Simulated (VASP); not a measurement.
# SnO2 (Pnnm) in VASP: single point with PBEsol

Aim: the single point of SnO2 with PBEsol.

Program: VASP 6.6.1. These are calculated values, not measurements. Logs are shortened: lines on timing, memory, paths and dates and some standing lists are left out, and cuts for length are marked.

## Step 1: The cell of the first run

It takes space group Pnnm (No. 58, orthorhombic). Conventional cell: a = 4.788 Å, b = 4.867 Å, c = 3.241 Å, α = 90.00°, β = 90.00°, γ = 90.00°. Sn (site symmetry 2/m) has 6 O at 2.09 to 2.10 Å within 2.8 Å. Within 2.8 Å of O (site symmetry m) lie 3 Sn at 2.09 to 2.10 Å and 1 O at 2.65 Å.

## Step 2: Single point, PBEsol

File POSCAR:

```
SnO2
1.0
    4.7880040000      0.0000000000      0.0000000000
    0.0000000000      4.8665820000      0.0000000000
    0.0000000000      0.0000000000      3.2408980000
Sn O
2 4
Direct
    0.5000000000      0.5000000000      0.5000000000
    0.0000000000      0.0000000000      0.0000000000
    0.2918550000      0.3210420000      0.0000000000
    0.7918550000      0.1789580000      0.5000000000
    0.2081450000      0.8210420000      0.5000000000
    0.7081450000      0.6789580000      0.0000000000
```

File INCAR.step1:

```
PREC = Accurate
ENCUT = 520
EDIFF = 1E-6
ISMEAR = 0
SIGMA = 0.05
LREAL = False
LASPH = True
NELM = 80
ALGO = Normal
ISIF = 2
LWAVE = False
LCHARG = True
GGA = PS
NBANDS = 35
```

File KPOINTS.step1:

```
Automatic mesh
0
Gamma
  6 6 8
```

File INCAR.step2:

```
PREC = Accurate
ENCUT = 520
EDIFF = 1E-6
ISMEAR = -5
SIGMA = 0.05
LREAL = False
LASPH = True
NELM = 80
ALGO = Normal
ISIF = 2
LWAVE = False
LCHARG = False
GGA = PS
LORBIT = 11
NEDOS = 2001
ICHARG = 11
```

File KPOINTS.step2:

```
Automatic mesh
0
Gamma
  9 9 12
```

Potentials or basis: VASP PAW PBE potentials, release 64 (Sn_d, O).

The run is started by

```
$ cat potpaw_PBE.64/Sn_d/POTCAR potpaw_PBE.64/O/POTCAR > POTCAR
$ cp INCAR.step1 INCAR
$ cp KPOINTS.step1 KPOINTS
$ mpirun -np 1 vasp_std > vasp.out
$ cp INCAR.step2 INCAR
$ cp KPOINTS.step2 KPOINTS
$ mpirun -np 1 vasp_std > vasp.out
```

OUTCAR:

```text
PREC = Accurate
   ENCUT = 520
   EDIFF = 1E-6
   ISMEAR = -5
   LREAL = False
   LASPH = True
   NELM = 80
   ISIF = 2
   GGA = PS
   LORBIT = 11
   ICHARG = 11

 ion  position               nearest neighbor table
   1  0.500  0.500  0.500-   3 2.09   6 2.09   3 2.09   6 2.09   5 2.10   4 2.10
   2  0.000  0.000  0.000-   4 2.09   5 2.09   4 2.09   5 2.09   3 2.10   6 2.10
   3  0.292  0.321  0.000-   1 2.09   1 2.09   2 2.10
   4  0.792  0.179  0.500-   2 2.09   2 2.09   1 2.10
   5  0.208  0.821  0.500-   2 2.09   2 2.09   1 2.10
   6  0.708  0.679  0.000-   1 2.09   1 2.09   2 2.10

  LATTYP: Found a simple orthorhombic cell.
 ALAT       =     3.2408980000
 B/A-ratio  =     1.4773695439
 C/A-ratio  =     1.5016152930

  Lattice vectors:

 A1 = (   0.0000000000,   0.0000000000,   3.2408980000)
 A2 = (   4.7880040000,   0.0000000000,   0.0000000000)
 A3 = (   0.0000000000,   4.8665820000,   0.0000000000)

Analysis of symmetry for initial positions (statically):
=====================================================================
 Subroutine PRICEL returns:
 Original cell was already a primitive cell.

 Routine SETGRP: Setting up the symmetry group for a
 simple orthorhombic supercell.

 Subroutine GETGRP returns: Found  8 space group operations
 (whereof  4 operations were pure point group operations)
 out of a pool of  8 trial point group operations.

The static configuration has the point symmetry C_2h.
 The point group associated with its full space group is D_2h.

Analysis of symmetry for dynamics (positions and initial velocities):
=====================================================================
 Subroutine PRICEL returns:
 Original cell was already a primitive cell.

 Routine SETGRP: Setting up the symmetry group for a
 simple orthorhombic supercell.

 Subroutine GETGRP returns: Found  8 space group operations
 (whereof  4 operations were pure point group operations)
 out of a pool of  8 trial point group operations.

The dynamic configuration has the point symmetry C_2h.
 The point group associated with its full space group is D_2h.

 Subroutine INISYM returns: Found  8 space group operations
 (whereof  4 operations are pure point group operations),
 and found     1 'primitive' translations

----------------------------------------------------------------------------------------

                                     Primitive cell

  volume of cell :      75.5169

  direct lattice vectors                    reciprocal lattice vectors
     4.788004000  0.000000000  0.000000000     0.208855298  0.000000000  0.000000000
     0.000000000  4.866582000  0.000000000     0.000000000  0.205483027  0.000000000
     0.000000000  0.000000000  3.240898000     0.000000000  0.000000000  0.308556456

  length of vectors
     4.788004000  4.866582000  3.240898000     0.208855298  0.205483027  0.308556456

  position of ions in fractional coordinates (direct lattice)
     0.500000000  0.500000000  0.500000000
     0.000000000  0.000000000  0.000000000
     0.291855000  0.321042000  0.000000000
     0.791855000  0.178958000  0.500000000
     0.208145000  0.821042000  0.500000000
     0.708145000  0.678958000  0.000000000

  ion indices of the primitive-cell ions
   primitive index   ion index
                 1           1
                 2           2
                 3           3
                 4           4
                 5           5
                 6           6

----------------------------------------------------------------------------------------

 KPOINTS: Automatic mesh

Automatic generation of k-mesh.
 Grid dimensions read from file:
 generate k-points for:    9    9   12

 Generating k-lattice:

  Cartesian coordinates                     Fractional coordinates (reciprocal lattice)
     0.023206144  0.000000000  0.000000000     0.111111111  0.000000000  0.000000000
     0.000000000  0.022831447  0.000000000     0.000000000  0.111111111  0.000000000
     0.000000000  0.000000000  0.025713038     0.000000000  0.000000000  0.083333333

  Length of vectors
     0.023206144  0.022831447  0.025713038

  Shift w.r.t. Gamma in fractional coordinates (k-lattice)
     0.000000000  0.000000000  0.000000000

 TETIRR: Found   2898 inequivalent tetrahedra from     5832

 Subroutine IBZKPT returns following result:
 ===========================================

 Found    175 irreducible k-points:

 Following reciprocal coordinates:
            Coordinates               Weight
  0.000000  0.000000  0.000000      1.000000
  0.111111  0.000000  0.000000      2.000000
  0.222222  0.000000  0.000000      2.000000
  0.333333  0.000000  0.000000      2.000000
  0.444444  0.000000  0.000000      2.000000
  0.000000  0.111111  0.000000      2.000000
[... 16 lines left out ...]
  0.222222  0.444444  0.000000      4.000000
  0.333333  0.444444  0.000000      4.000000
 [... further k-points ...]
   k-points           NKPTS =    175   k-points in BZ     NKDIM =    175   number of bands    NBANDS=     31
   number of dos      NEDOS =   2001   number of ions     NIONS =      6
   total plane-waves  NPLWV =  31104
   dimension x,y,z NGX =    36 NGY =   36 NGZ =   24
   dimension x,y,z NGXF=    72 NGYF=   72 NGZF=   48
   ions per type =               2   4
   NGX,Y,Z   is equivalent  to a cutoff of  12.50, 12.30, 12.31 a.u.
   NGXF,Y,Z  is equivalent  to a cutoff of  25.00, 24.60, 24.62 a.u.
 SYSTEM =  unknown system
   PREC   = accura    normal or accurate (medium, high low for compatibility)
   ISTART =      0    job   : 0-new  1-cont  2-samecut
   ICHARG =     11    charge: 1-file 2-atom 10-const
   ISPIN  =      1    spin polarized calculation?
   LNONCOLLINEAR =      F non collinear calculations
   LSORBIT =      F    spin-orbit coupling
   LASPH  =      T    aspherical Exc in radial PAW
   ENCUT  =  520.0 eV  38.22 Ry    6.18 a.u.   8.90  9.05  6.03*2*pi/ulx,y,z
   NELM   =     80;   NELMIN=  2; NELMDL=  0     # of ELM steps
   EDIFF  = 0.1E-05   stopping-criterion for ELM
   LREAL  =      F    real-space projection
   EDIFFG = 0.1E-04   stopping-criterion for IOM
   NSW    =      0    number of steps for IOM
   IBRION =     -1    ionic relax: 0-MD 1-quasi-New 2-CG
   NFREE  =      0    steps in history (QN), initial steepest desc. (CG)
   ISIF   =      2    stress and relaxation
   ISYM   =      2    0-nonsym 1-usesym 2-fastsym
   POTIM  = 0.5000    time-step for ionic-motion
   TEBEG  =    0.0;   TEEND  =   0.0 temperature during run
   PSTRESS=    0.0 pullay stress
   NELECT =      52.0000    total number of electrons
   NUPDOWN=      -1.0000    fix difference up-down
   EMIN   =  10.00;   EMAX   =-10.00  energy-range for DOS
   EFERMI =   0.00;   METHOD = LEGACY
   ISMEAR =    -5;   SIGMA  =   0.05  broadening in eV -4-tet -1-fermi 0-gaus
   EFERMI_NEDOS =   21; number of points for ismear=-14 and -15
   IALGO  =     38    algorithm
   IMIX   =      4    mixing-type and parameters
     AMIX     =   0.40;   BMIX     =  1.00
     AMIX_MAG =   1.60;   BMIX_MAG =  1.00
  volume/ion in A,a.u.               =      12.59        84.94
  Fermi-wavevector in a.u.,A,eV,Ry     =   1.445644  2.731871 28.434627  2.089886
  Thomas-Fermi vector in A             =   2.563802
   LORBIT       =     11    0 simple, 1 ext, 2 COOP (PROOUT), +10 PAW based schemes
   GGA     = PS    functional components
   LHFCALC =     F    Hartree Fock is set to
   AEXX    =    0.0000 exact exchange contribution
   IVDW    =     0    specifies the selected vdW correction
   LEPSILON=     F    determine dielectric tensor
   LRPA    =     F    only Hartree local field effects (RPA)
 non-spin polarized calculation
 Fermi weights with tetrahedron method with Bloechl corrections
  energy-cutoff  :      520.00
  volume of cell :       75.52
 maximum number of plane-waves:      2066
 NGX is ok and might be reduce to    36

 number of electron      51.9999998 magnetization

 Free energy of the ion-electron system (eV)
  ---------------------------------------------------
  ext. energy  EPLUGINS =         0.00000000
  ---------------------------------------------------
  free energy    TOTEN  =       -39.62034121 eV

  energy without entropy =      -39.62034121  energy(sigma->0) =      -39.62034121

 E-fermi :   5.3002     XC(G=0): -11.2534

 val. band max:        5.2954247189   @ k =   0.1111   0.0000   0.0000
 cond. band min:       6.0098951116   @ k =   0.0000   0.0000   0.0000
 fundamental gap:      0.7144703927
 Fermi energy:         5.3001714273

 k-point     1 :       0.0000    0.0000    0.0000
  band No.  band energies     occupation
      1     -15.5569      2.00000
      2     -14.8890      2.00000
      3     -14.6797      2.00000
      4     -14.6717      2.00000
      5     -14.6682      2.00000
      6     -14.5920      2.00000
[... 23 lines left out ...]
     30      11.3667      0.00000
     31      15.3777      0.00000

 k-point     2 :       0.1111    0.0000    0.0000
  band No.  band energies     occupation
      1     -15.5402      2.00000
      2     -14.9077      2.00000
      3     -14.6793      2.00000
      4     -14.6710      2.00000
      5     -14.6677      2.00000
      6     -14.6053      2.00000
[... 23 lines left out ...]
     30      11.3672      0.00000
     31      15.4625      0.00000

 k-point     3 :       0.2222    0.0000    0.0000
  band No.  band energies     occupation
      1     -15.4908      2.00000
      2     -14.9676      2.00000
      3     -14.6782      2.00000
      4     -14.6691      2.00000
      5     -14.6663      2.00000
      6     -14.6324      2.00000
[... 703 lines left out ...]
     30      12.2959      0.00000
     31      15.4249      0.00000

 k-point    24 :       0.3333    0.4444    0.0000
  band No.  band energies     occupation
      1     -15.3275      2.00000
      2     -15.2701      2.00000
      3     -14.6710      2.00000
      4     -14.6690      2.00000
      5     -14.6619      2.00000
      6     -14.6584      2.00000
[... 23 lines left out ...]
     30      12.3389      0.00000
     31      15.5259      0.00000

 [... further k-points ...]

------------------------ aborting loop because EDIFF is reached ----------------------------------------

  FORCE on cell =-STRESS in cart. coord.  units (eV):
  Direction    XX          YY          ZZ          XY          YZ          ZX
  --------------------------------------------------------------------------------------
  -------------------------------------------------------------------------------------
  Total       -2.5025304     -2.6209482     -3.0033172     -0.0000000      0.0000000      0.0000000
  in kB      -53.0940713    -55.6064423    -63.7188418     -0.0000000      0.0000000      0.0000000
  external PRESSURE =     -57.4731185 kB  Pullay stress =       0.0000000 kB

 VOLUME and BASIS-vectors are now :
 -----------------------------------------------------------------------------
  energy-cutoff  :      520.00
  volume of cell :       75.52
      direct lattice vectors                 reciprocal lattice vectors
     4.788004000  0.000000000  0.000000000     0.208855298  0.000000000  0.000000000
     0.000000000  4.866582000  0.000000000     0.000000000  0.205483027  0.000000000
     0.000000000  0.000000000  3.240898000     0.000000000  0.000000000  0.308556456

 POSITION                                       TOTAL-FORCE (eV/Angst)
 -----------------------------------------------------------------------------------
      2.39400      2.43329      1.62045        -0.000000      0.000000      0.000000
      0.00000      0.00000      0.00000        -0.000000      0.000000      0.000000
      1.39740      1.56238      0.00000         0.103784     -0.019046      0.000000
      3.79140      0.87091      1.62045         0.103784      0.019046      0.000000
      0.99660      3.99567      1.62045        -0.103784     -0.019046      0.000000
      3.39060      3.30420      0.00000        -0.103784      0.019046      0.000000
 -----------------------------------------------------------------------------------
    total drift:                                0.000000      0.000000      0.000000

  FREE ENERGIE OF THE ION-ELECTRON SYSTEM (eV)
  ---------------------------------------------------
  free  energy   TOTEN  =       -39.6203412072 eV

  energy  without entropy=      -39.6203412072  energy(sigma->0) =      -39.62034121

 total charge

# of ion       s       p       d       tot
------------------------------------------
    1        0.885   1.037  10.330  12.253
    2        0.885   1.037  10.330  12.253
    3        1.557   3.456   0.000   5.012
    4        1.557   3.456   0.000   5.012
    5        1.557   3.456   0.000   5.012
    6        1.557   3.456   0.000   5.012
--------------------------------------------------
tot          7.997  15.897  20.660  44.554
```

Wall time 4.8 min (1 thread of Intel Xeon Platinum 8488C (Sapphire Rapids), shared host); peak memory 0.4 GiB.

Results:

- Valence electrons inside the program's atomic spheres: Sn 12.25; O 5.01

Caveat: the PAW data sets were made with another functional, which shifts forces and pressure a little; spin-orbit coupling is left out, which moves the levels of the heavy elements.
